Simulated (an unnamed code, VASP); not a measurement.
# TiTe in VASP and in the unnamed code

INCAR

```
SYSTEM = TiTe
PREC     = Accurate       ! precision mode
ENCUT    = 520            ! plane-wave cutoff, eV
EDIFF    = 1E-6           ! SCF threshold, eV
ISMEAR   = -1             ! smearing method
SIGMA    = 0.05           ! smearing width, eV
LREAL    = .False.        ! projectors in reciprocal space
LASPH    = .True.         ! aspherical terms in the spheres
NELM     = 80             ! most SCF steps
ALGO     = Normal         ! electronic algorithm
ISIF     = 2              ! what is computed and relaxed
LWAVE    = .False.        ! write WAVECAR
LCHARG   = .True.         ! write CHGCAR
GGA      = PS             ! functional
LELF     = .True.         ! ELF
LVHAR    = .True.       
NBANDS   = 26             ! bands
```

File KPOINTS:

```
Automatic mesh
0
Gamma
  8 8 4
  0 0 0
```

POSCAR

```
TiTe
1.0
    3.9173524637      0.0000000000      0.0000000000
   -1.9586762319      3.3925267491      0.0000000000
    0.0000000000      0.0000000000      6.5285809020
Te Ti
2 2
Direct
    0.6666666667      0.3333333333      0.7500000000
    0.3333333333      0.6666666667      0.2500000000
    0.0000000000      0.0000000000      0.5000000000
    0.0000000000      0.0000000000      0.0000000000
```

File input.yaml:

```yaml
crystal:
  lattice:
    - [3.9173524637, 0.0, 0.0]
    - [-1.9586762319, 3.3925267491, 0.0]
    - [0.0, 0.0, 6.528580902]
  atoms:
    - { symbol: Te, position: [0.6666666667, 0.3333333333, 0.75] }
    - { symbol: Te, position: [0.3333333333, 0.6666666667, 0.25] }
    - { symbol: Ti, position: [0.0, 0.0, 0.5] }
    - { symbol: Ti, position: [0.0, 0.0, 0.0] }
kpoints:
  mp_grid: { grid: [8, 8, 4] }
scf:
  occupations: { method: fermi_dirac, width: 0.05 }
hamiltonian:
  xc: pbesol
  pseudopotentials: { kind: all_electron, lapw: { basis_error: 0.001 } }
output:
  forces: true
  stress: true
  eigenvalues: true
```

Change from the starting cell: volume scaled by 1.06.

Alike in both runs: task single point; functional PBEsol; k mesh 8 × 8 × 4; occupations fermi-dirac, width 0.05 eV; no spin polarisation.

|  | VASP | unnamed code |
| --- | --- | --- |
| version | VASP 6.6.1 | unnamed code |
| potentials or method | VASP PAW PBE potentials, release 64 (Te, Ti_sv), cutoff 520 eV | all-electron LAPW, scalar-relativistic |

VASP gave:

```
gap on the k mesh at the Fermi level (eV)                     : none
pressure (GPa)                                                : -2.2
traceless stress, the component that is largest in VASP (GPa) : 2.67
```

**Question.** Estimate the unnamed code's values.

**Answer.** gap on the k mesh at the Fermi level (eV): none; pressure (GPa): -2.3; traceless stress, the component that is largest in VASP (GPa): 2.66.

VASP's potentials were made for PBE, not for PBEsol. A gap of «none» marks a metal or a gap that the smearing closes. The unnamed code ran all-electron here, and VASP with PAW potentials.

Spin-orbit coupling is off throughout.

How long it took:

|  | VASP | unnamed code |
| --- | --- | --- |
| wall time | not given | 15 s |
| run on | 1 core | 2 threads |
| processor | AMD EPYC 7R13 | Arm Neoverse V2 |
| launch command | `mpirun -np 1 vasp_std > vasp.out` | `dft run input.yaml --threads 2 --pin off --max-ram 8192MiB --backend cpu --events-out ev --progress --plain --runs-dir out` |

Each time is that of a single run on a host shared with other jobs, which can slow it. A run may also have computed things that aren't shown. The unnamed code was a development build. These times show the scale of the cost.
